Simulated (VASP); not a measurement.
Wanted: the native input for a VASP 6.6.1 run.

| Item | Value |
| --- | --- |
| Task | single point |
| Functional | LDA |
| Potentials or basis | VASP PAW LDA potentials, release 64 (Si) |
| Cutoff | 500 eV |
| k mesh | 17 × 17 × 17 |
| Occupations | fermi-dirac, width 0.05 eV |
| Spin | no spin polarisation |
| Dipole correction | no |
| Further INCAR settings | ALGO = Normal; EDIFF = 1e-06; NBANDS = 8 |

The structure of Si lies in POSCAR:

```
Si
1.0
   -1.6377611000      1.6377611000      1.3203300000
    1.6377611000     -1.6377611000      1.3203300000
    1.6160689000      1.6160689000     -1.3203300000
Si
1
Direct
    0.0000000000      0.0000000000      0.0000000000
```

The input as run:

INCAR

```
SYSTEM = Si
ALGO = Normal ; EDIFF = 1E-6
ENCUT = 500 ; GGA = CA
GGA_COMPAT = .FALSE. ; ISIF = 2
ISMEAR = -1 ; LASPH = .TRUE.
LCHARG = .FALSE. ; LREAL = .FALSE.
LWAVE = .FALSE. ; NBANDS = 8
NELM = 120 ; PREC = Accurate
SIGMA = 0.05
```

KPOINTS

```
k-points
0
G
  17 17 17
  0 0 0
```

Potentials or basis: VASP PAW LDA potentials, release 64 (Si).

Run with:

```sh
$ cat potpaw_LDA.64/Si/POTCAR > POTCAR
$ mpirun -np 1 vasp_std > vasp.out
```

Results of the run:

* Pressure: -0.1 GPa
* Band gap on the k mesh: zero (bands 2 and 3 overlap by 13.08 eV)

It took 30 s on 1 thread of Intel Xeon 8481C (shared host), peak memory 0.17 GiB.
